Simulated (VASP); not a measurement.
The system is Hf2Pd2Se2Br2O3.

```
Hf Pd Se Br O
1.0
     7.58666   -1.70971   -1.17576
     7.58666    1.70971   -1.17576
    -2.02446    0.00000   13.05155
Hf Pd Se Br O
2 2 2 2 3
Direct
  0.94514 0.94514 0.06144
  0.60628 0.60628 0.28309
  0.17920 0.17920 0.50964
  0.32286 0.32286 0.74307
  0.92232 0.92232 0.84566
  0.78991 0.78991 0.58800
  0.58645 0.58645 0.04520
  0.24604 0.24604 0.28651
  0.59701 0.59701 0.42127
  0.38554 0.38554 0.07302
  0.03094 0.03094 0.22169
```

Program: VASP 6.6.1. Alike in all runs: task single point; potentials or basis VASP PAW PBE potentials, release 64 (Hf_pv, Pd, Se, Br, O); no spin polarisation; cell as given; cutoff (eV) 520; smearing fermi-dirac 0.05 eV.

Q: Order these runs on this cell by their band gap on the k mesh, lowest first.
A. level B3LYP; k mesh 4 × 4 × 1; grid for exact exchange (PRECFOCK) Fast; share of exact exchange 0.2
B. level r2SCANh; k mesh 4 × 4 × 1; grid for exact exchange (PRECFOCK) Fast; share of exact exchange 0.1
C. level PBE; k mesh 11 × 11 × 3
D. level PBE0; k mesh 4 × 4 × 1; grid for exact exchange (PRECFOCK) Fast; share of exact exchange 0.25
E. level PBEsol; k mesh 8 × 8 × 2

A: C (0.63 eV), E (0.80 eV), B (1.67 eV), A (2.17 eV), D (2.49 eV).

Caveats: some runs use coarse meshes; spin-orbit coupling is left out, which moves the levels of the heavy elements.

A k mesh can miss the band edges, odd and even meshes differently.

Wall time of the runs with 11 atoms in the input: PBE single point, 31 min on 4 MPI ranks; PBE0 single point, 32 min on 4 MPI ranks; r2SCANh single point, 36 min on 4 MPI ranks; PBEsol single point, 58 min on one MPI rank; B3LYP single point, 69 min on 4 MPI ranks. They ran on various AMD EPYC and Intel Xeon processors. Launch command of the longest: `mpirun -np 4 vasp_std > vasp.out`. This isn't a like-for-like benchmark. The hosts were shared with other jobs.
